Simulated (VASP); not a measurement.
Wanted: the native input for a VASP 6.6.1 run.

```yaml
Task: single point
Functional: PBE
Dispersion: D3(BJ)
Potentials_or_basis: VASP PAW PBE potentials, release 64 (Ba_sv, Ti_sv, O)
Cutoff: 520 eV
k_mesh: 2 × 2 × 2
Occupations: gaussian, width 0.05 eV
Spin: no spin polarisation
Dipole_correction: no
Further_INCAR_settings: LREAL = Auto; ALGO = Normal; EDIFF = 1e-06; NBANDS = 180
```

The structure of Ba7Ti8O24 (a cell with a defect) lies in POSCAR:

```
Ba7Ti8O24
1.0
    8.0708400000      0.0000000000      0.0000000000
    0.0000000000      8.0708400000      0.0000000000
    0.0000000000      0.0000000000      8.0708400000
Ba Ti O
7 8 24
Direct
    0.0035810399      0.0029531003     -0.0002846048
    0.0037421136      0.0040853245      0.5000381621
    0.0040010705      0.5038819999      0.0005364993
    0.0035677823      0.5034637039      0.5008878878
    0.5040766513      0.0039627845      0.0004128443
    0.5028816084      0.5035873589     -0.0000499328
    0.5038335539      0.5037723459      0.4999368096
    0.2658308181      0.2565215021      0.2451068290
    0.2671482770      0.2533934510      0.7346761923
    0.2662628673      0.7664732543      0.2654135133
    0.2651865233      0.7652049849      0.7533374469
    0.7558337174      0.2559918175      0.2661582933
    0.7577538397      0.2578301639      0.7565910116
    0.7565232367      0.7659415872      0.2451233081
    0.7535147519      0.7670976007      0.7345203225
    0.2471309058      0.2455427192      0.0072126321
   -0.0103815712      0.2455990950      0.2506057610
    0.2435136863     -0.0069394264      0.2474883655
    0.2441505469      0.2497373260      0.5028847059
   -0.0090918665      0.2456629050      0.7490217871
    0.2439520546     -0.0055846727      0.7538976116
    0.2473767291      0.7473308850     -0.0068059830
   -0.0092528163      0.7469559550      0.2514022084
    0.2471404463      0.4904900853      0.2514169529
    0.2439156271      0.7439281413      0.4980920202
   -0.0108629337      0.7474967909      0.7495852972
    0.2473389387      0.4890832924      0.7495483741
    0.7460982996      0.2459192600     -0.0078341288
    0.4943691115      0.2503019512      0.2453449703
    0.7506865456     -0.0056746262      0.2455010879
    0.7501818894      0.2501893235      0.4966230281
    0.4936453950      0.2501452141      0.7525999772
    0.7499370574     -0.0064137066      0.7524968900
    0.7454872107      0.7471708025      0.0072305981
    0.4932087614      0.7437011513      0.2476396509
    0.7454894410      0.4895231475      0.2505050280
    0.7500884666      0.7437737584      0.5028541019
    0.4944496484      0.7438255498      0.7539382518
    0.7456401069      0.4908142151      0.7491788959
```

The input as run:

INCAR

```
PREC = Accurate
ENCUT = 520
EDIFF = 1E-6
ISMEAR = 0
SIGMA = 0.05
LREAL = Auto
LASPH = True
NELM = 120
ALGO = Normal
ISIF = 2
LWAVE = False
LCHARG = True
GGA = PE
IVDW = 12
LVHAR = True
NBANDS = 180
GGA_COMPAT = False
KPAR = 2
NCORE = 2
```

KPOINTS

```
regular mesh
0
Gamma
  2 2 2
```

Potentials or basis: VASP PAW PBE potentials, release 64 (Ba_sv, Ti_sv, O).

Launch:

```console
$ cat potpaw_PBE.64/Ba_sv/POTCAR potpaw_PBE.64/Ti_sv/POTCAR potpaw_PBE.64/O/POTCAR > POTCAR
$ mpirun -np 4 vasp_std > vasp.out
```

Results of the run:

* Pressure: -1.2 GPa
* Largest force: 0.112 eV/Å
* Band gap on the k mesh: zero (band 155 reaches 3.02 eV, above the bottom of band 156 at 2.58 eV)
* Dispersion energy per atom: -0.239 eV

Caveat: the k points lie up to 0.39 Å⁻¹ apart; spin-orbit coupling is left out, which moves the levels of the heavy elements; semilocal functionals often make such compounds metallic where correlation or magnetic order opens a gap, which also shifts bond lengths.

It took 6.6 min on 4 MPI ranks on AMD EPYC 7R43 64-Core Processor (Zen 3), on a shared host, peak memory 0.46 GiB a rank.
